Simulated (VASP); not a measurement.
Here is a VASP 6.6.1 calculation.

INCAR

```
SYSTEM = Cu4O
PREC = Accurate
ENCUT = 600
EDIFF = 1E-6
ISMEAR = 0
SIGMA = 0.01
LREAL = .FALSE.
LASPH = .TRUE.
NELM = 100
ALGO = Normal
ISIF = 3
LWAVE = .FALSE.
LCHARG = .FALSE.
GGA = PE
IBRION = 2
NSW = 100
EDIFFG = -0.01
```

The input KPOINTS:

```
Automatic mesh
0
G
  8 8 8
  0 0 0
```

The input POSCAR:

```
Cu4O
1.0
    4.3618272167      0.0000000000      0.0000000000
    0.0000000000      4.3618272167      0.0000000000
    0.0000000000      0.0000000000      4.3618272167
Cu O
4 1
Direct
    0.5000000000      0.0000000000      0.0000000000
    0.0000000000      0.5000000000      0.0000000000
    0.0000000000      0.0000000000      0.5000000000
    0.0000000000      0.0000000000      0.0000000000
    0.5000000000      0.5000000000      0.5000000000
```

Potentials or basis: VASP PAW PBE potentials, release 64 (Cu, O).

Launch:

```console
$ cat potpaw_PBE.64/Cu/POTCAR potpaw_PBE.64/O/POTCAR > POTCAR
$ mpirun -np 1 vasp_std > vasp.out
```

Task: What does it give for the space group after relaxing (to 0.1 Å)?

Result: Pm-3m (No. 221).

Task: Predict the relaxed cell.

Result: a = 4.368 Å, b = 4.368 Å, c = 4.368 Å, α = 90.00°, β = 90.00°, γ = 90.00°.

Task: Estimate the band gap on the k mesh.

Result: 0.10 eV.

Final structure:
```
Cu O
1.0
     4.36777    0.00000    0.00000
     0.00000    4.36777    0.00000
     0.00000    0.00000    4.36777
Cu O
4 1
Direct
  0.50000 0.00000 0.00000
  0.00000 0.50000 0.00000
  0.00000 0.00000 0.50000
  0.00000 0.00000 0.00000
  0.50000 0.50000 0.50000
```

A k mesh can miss the band edges.

The PBE cell relaxation behind this (5 atoms in its input) took 1.7 min of wall time on one MPI rank of AMD EPYC 9R45 (Zen 5). The host was shared with other jobs, which can slow a run.
